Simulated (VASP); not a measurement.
Write the native input for VASP 6.6.1 that does the following.

* Task: single point
* Functional: PBE
* Potentials or basis: VASP PAW PBE potentials, release 64 (Be, Te)
* Cutoff: 600 eV
* k mesh: 4 × 4 × 3
* Occupations: gaussian, width 0.2 eV
* Spin: no spin polarisation
* Dipole correction: no
* Further INCAR settings: ALGO = Normal; EDIFF = 1e-06; NBANDS = 21

The structure of BeTe4 lies in POSCAR:

```
BeTe4
1.0
    3.0475947876     -4.1362130809      0.2929057104
    3.0475947876      4.1362130809      0.2929057104
   -1.7405321976      0.0000000000      6.4499944990
Be Te
1 4
Direct
    0.5000000000      0.5000000000      0.0000000000
    0.7505112030      0.2494887970      0.5000000000
    0.2494887970      0.7505112030      0.5000000000
    0.2272788263      0.7727211737      0.0000000000
    0.7727211737      0.2272788263      0.0000000000
```

The cell was generated, and may not be a known phase.

One way to write it, as run:

INCAR

```
SYSTEM = BeTe4
  PREC = Accurate
  ENCUT = 600
  EDIFF = 1E-6
  ISMEAR = 0
  SIGMA = 0.2
  LREAL = .False.
  LASPH = .True.
  NELM = 120
  ALGO = Normal
  ISIF = 2
  LWAVE = .False.
  LCHARG = .False.
  GGA = PE
  NBANDS = 21
  GGA_COMPAT = .False.
```

KPOINTS

```
Automatic mesh
0
Gamma
  4 4 3
  0 0 0
```

Potentials or basis: VASP PAW PBE potentials, release 64 (Be, Te).

Run with:

```bash
$ cat potpaw_PBE.64/Be/POTCAR potpaw_PBE.64/Te/POTCAR > POTCAR
$ mpirun -np 1 vasp_std > vasp.out
```

Results of the run:

- Pressure: 0.4 GPa
- Largest force: 0.042 eV/Å
- Band gap on the k mesh: zero (bands 13 and 14 overlap by 1.91 eV)

Caveat: spin-orbit coupling is left out, which moves the levels of the heavy elements.

It took 63 s on 1 thread of Intel Xeon 8481C (shared host), peak memory 0.31 GiB.
